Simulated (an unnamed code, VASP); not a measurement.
## Pb in VASP and in the unnamed code

File POSCAR:

```
Pb
1.0
    0.0000000000      2.4750200000      2.4750200000
    2.4750200000      0.0000000000      2.4750200000
    2.4750200000      2.4750200000      0.0000000000
Pb
1
Direct
    0.0000000000      0.0000000000      0.0000000000
```

Contents of INCAR.step1:

```
ALGO = Normal
EDIFF = 1E-5
ENCUT = 520
GGA = PE
ISIF = 2
ISMEAR = 1
LASPH = T
LCHARG = F
LREAL = F
LWAVE = T
NBANDS = 13
NELM = 80
PREC = Accurate
SIGMA = 0.15
```

File INCAR.step2:

```
AEXX = 0.25
ALGO = Normal
EDIFF = 1E-6
ENCUT = 520
GGA = PE
ISIF = 2
ISMEAR = 1
ISTART = 1
IVDW = 12
LASPH = T
LCHARG = F
LHFCALC = T
LREAL = F
LWAVE = F
NBANDS = 13
NELM = 80
PREC = Accurate
PRECFOCK = Normal
SIGMA = 0.15
```

KPOINTS

```
k-points
0
Gamma
  7 7 7
```

input.yaml

```yaml
crystal:
  lattice:
    - [0.0, 2.47502, 2.47502]
    - [2.47502, 0.0, 2.47502]
    - [2.47502, 2.47502, 0.0]
  atoms:
    - { symbol: Pb, position: [0.0, 0.0, 0.0] }
hamiltonian:
  xc: pbe0
  pseudopotentials: { kind: nc }
  dispersion: d3bj
kpoints:
  mp_grid: { grid: [7, 7, 7] }
scf:
  occupations: { method: methfessel_paxton, width: 0.15 }
output:
  forces: true
  stress: true
  eigenvalues: true
  write_density: true
  write_potential: true
  elf: true
  volumetric_format: npy
```

Alike in both runs: functional PBE0; dispersion D3(BJ); k mesh 7 × 7 × 7; occupations methfessel-paxton of order 1, width 0.15 eV; no spin polarisation.

```csv
,VASP,unnamed code
version,VASP 6.6.1,unnamed code
potentials or method,"VASP PAW PBE potentials, release 64 (Pb_d)",unnamed-code NC
plane-wave cutoff (eV),520,850
valence electrons in the cell,14,14
task,single point,electrostatic potential
```

```csv
,VASP,unnamed code,unnamed code less VASP
gap on the k mesh at the Fermi level (eV),none,none,-
pressure (GPa),-1.3,-0.5,+0.72
```

A gap of «none» marks a metal or a gap that the smearing closes.

Spin-orbit coupling is off throughout.

Cost of the runs:

|  | VASP | unnamed code |
| --- | --- | --- |
| wall time | not given | 44 s |
| run on | 1 core | 1 thread |
| processor | Intel Xeon 6975P-C (Granite Rapids) | Arm Neoverse V1 |
| launch command | `mpirun -np 1 vasp_std > vasp.out` | `dft run input.yaml --threads 1 --pin off --max-ram 2560MiB --backend cpu --events-out ev --progress --plain --runs-dir out` |

Each run was timed once on a host shared with other jobs, which can slow it. A run may also have computed things that aren't shown. The unnamed code was a development build. These times show the scale of the cost.
